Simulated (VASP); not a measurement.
LiH:

```
Li H
1.0
    -0.05979    2.00299    2.00299
     2.00299   -0.05979    2.00299
     1.94321    1.94321    0.00000
Li H
1 1
Direct
  0.00000 0.00000 0.00000
  0.50000 0.50000 0.50000
```

This cell differs from its parent crystal: shear xy strain -6.0%.

Base run:

| Property | Result |
| --- | --- |
| Program | VASP 6.6.1 |
| Functional | r2SCAN |
| Potentials or basis | VASP PAW PBE potentials, release 64 (Li_sv, H) |
| Cutoff | 830 eV |
| k mesh | 10 × 10 × 10 |
| Occupations | gaussian, width 0.01 eV |
| Spin | no spin polarisation |

Its results: band gap on the k mesh 3.55 eV (least direct gap 3.57 eV); pressure -0.1 GPa.

Q: The run is repeated on the same cell with these changes: functional from r2SCAN to PBE; cutoff from 830 eV to 750 eV; occupations from gaussian, width 0.01 eV to fermi-dirac, width 0.02 eV. What comes out?

A: Band gap on the k mesh 2.95 eV (least direct gap 2.97 eV); pressure -0.1 GPa.

Caveats: the PAW data sets were made with another functional, which shifts forces and pressure a little (at least some runs).

A k mesh can miss the band edges.

Wall-clock times with 2 atoms in the input: PBE single point, 48 s; r2SCAN single point, 4.9 min. They ran on one MPI rank of Intel Xeon 8259CL. Launch command: `mpirun -np 1 vasp_std > vasp.out`. Each time covers all that its run computed. The hosts were shared with other jobs.
